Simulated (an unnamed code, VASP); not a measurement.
One calculation of MnSi4C, two programs

INCAR

```
SYSTEM = MnSi4C
PREC = Accurate
ENCUT = 600
EDIFF = 1E-6
ISMEAR = 0
SIGMA = 0.1
LREAL = .False.
LASPH = .True.
NELM = 150
ALGO = Fast
ISIF = 3
LWAVE = .False.
LCHARG = .False.
ISPIN = 2
MAGMOM = 4 0 0 0 0 0
LORBIT = 11
LMAXMIX = 4
GGA = PE
IBRION = 2
NSW = 90
EDIFFG = -0.04
```

Contents of KPOINTS:

```
regular mesh
0
Gamma
  4 4 4
  0 0 0
```

The input POSCAR:

```
MnSi4C
1.0
    0.0000000000      3.6366808900      3.6366808900
    3.6366808900      0.0000000000      3.6366808900
    3.6366808900      3.6366808900      0.0000000000
Mn Si C
1 4 1
Direct
    0.7500000000      0.7500000000      0.7500000000
    0.8754939700      0.3748353400      0.3748353400
    0.3748353400      0.3748353400      0.3748353400
    0.3748353400      0.8754939700      0.3748353400
    0.3748353400      0.3748353400      0.8754939700
    0.0000000000      0.0000000000      0.0000000000
```

Input for the unnamed code:

```yaml
crystal:
  lattice:
    - [0.0, 3.63668089, 3.63668089]
    - [3.63668089, 0.0, 3.63668089]
    - [3.63668089, 3.63668089, 0.0]
  atoms:
    - { symbol: Mn, position: [0.75, 0.75, 0.75], spin: 4.0 }
    - { symbol: Si, position: [0.87549397, 0.37483534, 0.37483534] }
    - { symbol: Si, position: [0.37483534, 0.37483534, 0.37483534] }
    - { symbol: Si, position: [0.37483534, 0.87549397, 0.37483534] }
    - { symbol: Si, position: [0.37483534, 0.37483534, 0.87549397] }
    - { symbol: C, position: [0.0, 0.0, 0.0] }
basis:
  ecutwfc: 420
kpoints:
  mp_grid: { grid: [4, 4, 4] }
hamiltonian:
  xc: pbe
scf:
  occupations: { method: gaussian, width: 0.1 }
  lower_state_search: "off"
output:
  forces: true
  stress: true
  eigenvalues: true
  populations: true
magnetization:
  spin_polarized: true
relax:
  adjacent_minimum: "off"
  f_tol: 0.04
  max_steps: 70
  cell: { stress_tol: 0.4 }
```

Change from the starting cell: species swapped into the CaErAl4 type (F-43m, No. 216).

Alike in both runs: task relaxation of cell and atoms; functional PBE; k mesh 4 × 4 × 4; occupations gaussian, width 0.1 eV; collinear spin.

|  | VASP | unnamed code |
| --- | --- | --- |
| version | VASP 6.6.1 | unnamed code |
| potentials or method | VASP PAW PBE potentials, release 64 (Mn_pv, Si, C) | scalar-relativistic, plane waves, PAW |
| plane-wave cutoff (eV) | 600 | 420 |
| valence electrons in the cell | 33 | 35 |

```tsv
	VASP	unnamed code	unnamed code less VASP
gap on the k mesh at the Fermi level, each at its own relaxed structure (eV)	none	none	-
net moment per atom (μB)	0.48	0.48	+0.001
size of the moment on the site where the two differ most (μB)	0.23	0.39	+0.160
relaxed volume (Å³/atom)	13.66	13.63	-0.029
relaxed length of the cell vector where the two differ most in proportion (Å)	4.875	4.872	-0.0035
```

Site moments also hang on the region over which each program counts them. A gap of «none» marks a metal or a gap that the smearing closes. VASP's potentials hold 33 valence electrons a cell and the unnamed code's 35, so a difference there can come from the potentials and not from the codes.

The k mesh is coarse, so the values compare programs but aren't converged.

How long it took:

|  | unnamed code | VASP |
| --- | --- | --- |
| wall time | 23 s | not given |
| run on | 1 thread | 1 core |
| processor | Arm Neoverse V2 | virtual AMD Turin |
| launch command | `dft run input.yaml --threads 1 --pin off --max-ram 2560MiB --backend cpu --events-out ev --progress --plain --runs-dir out` | `mpirun -np 1 vasp_std > vasp.out` |

Each time is that of a single run on a shared host, so it is rough. The unnamed code's time covers its whole relaxation, of 5 steps. The unnamed code was a development build.
